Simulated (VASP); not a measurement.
A run of VASP 6.6.1 is set up as follows.

INCAR

```
ALGO = Normal
DIPOL = 0.5 0.5 0.704
EDIFF = 1E-6
ENCUT = 400
GGA = PE
GGA_COMPAT = False
IDIPOL = 3
ISIF = 2
ISMEAR = 1
LASPH = True
LCHARG = False
LDIPOL = True
LREAL = False
LWAVE = False
NBANDS = 22
NELM = 120
NELMDL = -8
PREC = Accurate
SIGMA = 0.1
```

The input KPOINTS:

```
k-points
0
Gamma
  8 8 1
```

Contents of POSCAR:

```
Al
1.0
    3.9414296015      0.0000000000      0.0000000000
    0.0000000000      3.9414296015      0.0000000000
    0.0000000000      0.0000000000     29.2904672871
Al
8
Direct
    0.5000000000      0.0000000000      0.5992138913
    0.0000000000      0.5000000000      0.5992138913
    0.0000000000      0.0000000000      0.6695366392
    0.5000000000      0.5000000000      0.6697887570
    0.5000000000      0.0000000000      0.7390448830
    0.0000000000      0.5000000000      0.7390448830
    0.0000000000      0.0000000000      0.8095110108
    0.5000000000      0.5000000000      0.8098022003
```

Potentials or basis: VASP PAW PBE potentials, release 64 (Al).

Launch:

```sh
$ cat potpaw_PBE.64/Al/POTCAR > POTCAR
$ mpirun -np 1 vasp_std > vasp.out
```

**Question.** What does it give for the band gap on the k mesh?

**Answer.** Zero (bands 12 and 13 overlap by 2.04 eV).

**Question.** What does it give for the largest force?

**Answer.** 0.020 eV/Å.

Forces on the atoms (eV/Å):
```
Al   0.000  0.000 -0.012
Al   0.000  0.000 -0.012
Al   0.000  0.000  0.012
Al   0.000  0.000 -0.020
Al   0.000  0.000  0.015
Al   0.000  0.000  0.015
Al   0.000  0.000  0.010
Al   0.000  0.000 -0.010
```

Time and hardware: the PBE single point behind this (8 atoms in its input) needed 2.1 min (wall time) on one MPI rank of Intel Xeon 8481C. The host was shared with other jobs.
